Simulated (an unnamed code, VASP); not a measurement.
One calculation of Zr3ZnN2, two programs

The input INCAR:

```
SYSTEM = Zr3ZnN2
ALGO = Normal ; EDIFF = 1E-7
EDIFFG = -0.04 ; ENCUT = 600
GGA = PE ; IBRION = 2
ISIF = 3 ; ISMEAR = 0
LASPH = .TRUE. ; LCHARG = .FALSE.
LREAL = .FALSE. ; LWAVE = .FALSE.
NELM = 60 ; NSW = 90
PREC = Accurate ; SIGMA = 0.1
```

KPOINTS

```
k-points
0
G
  4 4 4
  0 0 0
```

File POSCAR:

```
Zr3ZnN2
1.0
    2.5466564800     -4.2768756400      0.0000000000
    2.5466564800      4.2768756400      0.0000000000
    0.0000000000      0.0000000000      3.9515673000
Zr Zn N
3 1 2
Direct
    0.6610916900      0.3389083100      0.0000000000
    0.3389083100      0.6610916900      0.0000000000
    0.5000000000      0.5000000000      0.5000000000
    0.0000000000      0.0000000000      0.0000000000
    0.5000000000      0.0000000000      0.5000000000
    0.0000000000      0.5000000000      0.5000000000
```

Input for the unnamed code:

```yaml
crystal:
  lattice:
    - [2.54665648, -4.27687564, 0.0]
    - [2.54665648, 4.27687564, 0.0]
    - [0.0, 0.0, 3.9515673]
  atoms:
    - { symbol: Zr, position: [0.66109169, 0.33890831, 0.0] }
    - { symbol: Zr, position: [0.33890831, 0.66109169, 0.0] }
    - { symbol: Zr, position: [0.5, 0.5, 0.5] }
    - { symbol: Zn, position: [0.0, 0.0, 0.0] }
    - { symbol: "N", position: [0.5, 0.0, 0.5] }
    - { symbol: "N", position: [0.0, 0.5, 0.5] }
basis:
  ecutwfc: 420
kpoints:
  mp_grid: { grid: [4, 4, 4] }
hamiltonian:
  xc: pbe
scf:
  occupations: { method: gaussian, width: 0.1 }
  lower_state_search: "off"
output:
  forces: true
  stress: true
  eigenvalues: true
relax:
  adjacent_minimum: "off"
  f_tol: 0.04
  max_steps: 70
  cell: { stress_tol: 0.4 }
```

Change from the starting cell: species swapped into the LaAl2Cu3 type (Cmmm, No. 65).

Alike in both runs: task relaxation of cell and atoms; functional PBE; k mesh 4 × 4 × 4; occupations gaussian, width 0.1 eV; no spin polarisation.

```csv
,VASP,unnamed code
version,VASP 6.6.1,unnamed code
potentials or method,"VASP PAW PBE potentials, release 64 (Zr_sv, Zn, N), cutoff 600 eV","scalar-relativistic, plane waves, PAW"
valence electrons in the cell,58,58
```

The unnamed code gave:

| Property | Result |
| --- | --- |
| gap on the k mesh at the Fermi level, each at its own relaxed structure (eV) | none |
| relaxed volume (Å³/atom) | 17.76 |
| relaxed length of the cell vector where the two differ most in proportion (Å) | 6.517 |

Task: What did VASP give for the same quantities?

Result: gap on the k mesh at the Fermi level, each at its own relaxed structure (eV): none; relaxed volume (Å³/atom): 17.52; relaxed length of the cell vector where the two differ most in proportion (Å): 6.408.

A gap of «none» marks a metal or a gap that the smearing closes.

The k mesh is coarse, so the values compare programs but aren't converged. Noted on VASP's run: the volume moved by over 15 %.

How long it took:

|  | unnamed code | VASP |
| --- | --- | --- |
| wall time | 46 s | not given |
| run on | 1 thread | 1 core |
| processor | Intel Xeon 6975P-C (Granite Rapids) | virtual AMD Turin |
| launch command | `dft run input.yaml --threads 1 --pin off --max-ram 2560MiB --backend cpu --events-out ev --progress --plain --runs-dir out` | `mpirun -np 1 vasp_std > vasp.out` |

Each run was timed once on a shared host, so it is rough. The unnamed code's time covers its whole relaxation, of 16 steps. The unnamed code was a development build. These times show the scale of the cost.
